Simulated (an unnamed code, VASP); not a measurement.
**Ta2N: VASP beside the unnamed code**

Contents of INCAR:

```
PREC     = Accurate       # precision mode
ENCUT    = 520            # plane-wave cutoff, eV
EDIFF    = 1E-6           # SCF threshold, eV
ISMEAR   = 0              # smearing method
SIGMA    = 0.15           # smearing width, eV
LREAL    = F              # projectors in reciprocal space
LASPH    = T              # aspherical terms in the spheres
NELM     = 80             # most SCF steps
ALGO     = Normal         # electronic algorithm
ISIF     = 2              # what is computed and relaxed
LWAVE    = F              # write WAVECAR
LCHARG   = F              # write CHGCAR
GGA      = PS             # functional
NBANDS   = 20             # bands
```

KPOINTS

```
Automatic mesh
0
Gamma
  18 18 10
```

The input POSCAR:

```
Ta2N
1.0
    2.9868639568      0.0000000000      0.0000000000
   -1.4934319784      2.5867000643      0.0000000000
    0.0000000000      0.0000000000      5.1236664315
Ta N
2 1
Direct
    0.6666666667      0.3333333333      0.7463700642
    0.3333333333      0.6666666667      0.2536299358
    0.0000000000      0.0000000000      0.0000000000
```

Input for the unnamed code:

```yaml
crystal:
  lattice:
    - [2.9868639568, 0.0, 0.0]
    - [-1.4934319784, 2.5867000643, 0.0]
    - [0.0, 0.0, 5.1236664315]
  atoms:
    - { symbol: Ta, position: [0.6666666667, 0.3333333333, 0.7463700642] }
    - { symbol: Ta, position: [0.3333333333, 0.6666666667, 0.2536299358] }
    - { symbol: "N", position: [0.0, 0.0, 0.0] }
basis:
  ecutwfc: 520.0
kpoints:
  mp_grid: { grid: [18, 18, 10] }
hamiltonian:
  xc: pbesol
  pseudopotentials: { kind: paw, paw: { folder: soft_1 } }
scf:
  occupations: { method: gaussian, width: 0.15 }
output:
  forces: true
  stress: true
  eigenvalues: true
  write_density: true
  write_potential: true
  elf: true
  volumetric_format: npy
```

Alike in both runs: task single point; functional PBEsol; k mesh 18 × 18 × 10; occupations gaussian, width 0.15 eV; no spin polarisation.

|  | VASP | unnamed code |
| --- | --- | --- |
| version | VASP 6.6.1 | unnamed code |
| potentials or method | VASP PAW PBE potentials, release 64 (Ta_pv, N) | scalar-relativistic, plane waves, PAW |
| plane-wave cutoff (eV) | 520 | 520 |
| valence electrons in the cell | 27 | 31 |

|  | VASP | unnamed code | unnamed code less VASP |
| --- | --- | --- | --- |
| gap on the k mesh at the Fermi level (eV) | none | none | - |
| pressure (GPa) | 1.5 | 0.9 | -0.61 |
| traceless stress, the component that is largest in VASP (GPa) | -12.25 | -12.22 | +0.031 |
| rms of the force components (eV/Å) | 0.335 | 0.308 | -0.0264 |

VASP's potentials were made for PBE, not for PBEsol, and the unnamed code warns of the same on its side. Atom by atom the forces differ by 0.026 eV/Å (rms over components). A gap of «none» marks a metal or a gap that the smearing closes. With one functional, cell and mesh, what is left measures potentials, basis and numerics. VASP's potentials hold 27 valence electrons a cell and the unnamed code's 31, so a difference there can come from the potentials and not from the codes.

Neither program's run includes spin-orbit coupling.

Run times:

|  | VASP | unnamed code |
| --- | --- | --- |
| wall time | not given | 6.6 s |
| run on | 1 core | 2 threads |
| processor | Intel Xeon 6975P-C (Granite Rapids) | Intel Xeon 6975P-C (Granite Rapids) |
| launch command | `mpirun -np 1 vasp_std > vasp.out` | `dft run input.yaml --threads 2 --pin off --max-ram 4096MiB --backend cpu --events-out ev --progress --plain --runs-dir out` |

Each time is that of a single run on a shared host, so it is rough. A time includes anything else that the run computed. The unnamed code was a development build.
